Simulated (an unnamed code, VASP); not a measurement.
## Two plane-wave programs on CdTe

```
Cd Te
1.0
     0.00000    3.24716    3.24716
     3.24716    0.00000    3.24716
     3.24716    3.24716    0.00000
Cd Te
1 1
Cartesian
  0.0000 0.0000 0.0000
  1.6236 1.6236 1.6236
```

Change from the starting cell: hydrostatic strain -1.0%.

Alike in both runs: task single point; functional r2SCAN; k mesh 6 × 6 × 6; occupations fermi-dirac, width 0.02 eV; non-collinear spin, spin-orbit coupling.

|  | VASP | unnamed code |
| --- | --- | --- |
| version | VASP 6.6.1 | unnamed code |
| potentials or method | VASP PAW PBE potentials, release 64 (Cd, Te) | plane waves, PAW |
| plane-wave cutoff (eV) | 520 | 500 |
| valence electrons in the cell | 18 | 36 |

|  | VASP | unnamed code | unnamed code less VASP |
| --- | --- | --- | --- |
| pressure (GPa) | 1.4 | 1.3 | -0.14 |

VASP's potentials were made for PBE, not for r2SCAN. With one functional, cell and mesh, what is left measures potentials, basis and numerics. VASP's potentials hold 18 valence electrons a cell and the unnamed code's 36, so a difference there can come from the potentials and not from the codes.

Run times:

- unnamed code: 6 s of wall time on 1 NVIDIA H100 GPU, with 2 threads of an AMD EPYC 7R13 (Zen 3).

Each run was timed once on a shared host, so it is rough. A time includes anything else that the run computed. The unnamed code was a development build.
